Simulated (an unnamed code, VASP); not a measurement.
## Two plane-wave programs on Te

```
Te
1.0
     5.58664    0.00000    0.00000
    -2.79332    4.83817    0.00000
     0.00000    0.00000    3.28485
Te
3
Cartesian
  0.0000 0.0000 0.0000
  0.0000 3.2254 1.6424
  2.7933 1.6127 1.6424
```

Alike in both runs: functional revPBE; k mesh 7 × 7 × 9; occupations fermi-dirac, width 0.1 eV; no spin polarisation.

The unnamed code relaxed the structure, and its values are those at the end. VASP's run is a single point on that final structure, the one shown.

|  | VASP | unnamed code |
| --- | --- | --- |
| version | VASP 6.6.1 | unnamed code |
| potentials or method | VASP PAW PBE potentials, release 64 (Te) | plane waves (420 eV) with PAW, scalar-relativistic |
| plane-wave cutoff (eV) | 500 | 420 |
| valence electrons in the cell | 18 | 48 |

```tsv
	VASP	unnamed code	unnamed code less VASP
pressure (GPa)	-0.1	0.0	+0.10
```

VASP's potentials were made for PBE, not for revPBE. VASP's potentials hold 18 valence electrons a cell and the unnamed code's 48, so a difference there can come from the potentials and not from the codes.

Spin-orbit coupling is off throughout.

How long it took:

- unnamed code: 21 s of wall time on 2 threads of an Intel Xeon Platinum 8488C (Sapphire Rapids).

Each time is that of a single run on a shared host, so it is rough. The unnamed code's time covers its whole relaxation, of 8 steps. The unnamed code was a development build. These times show the scale of the cost.
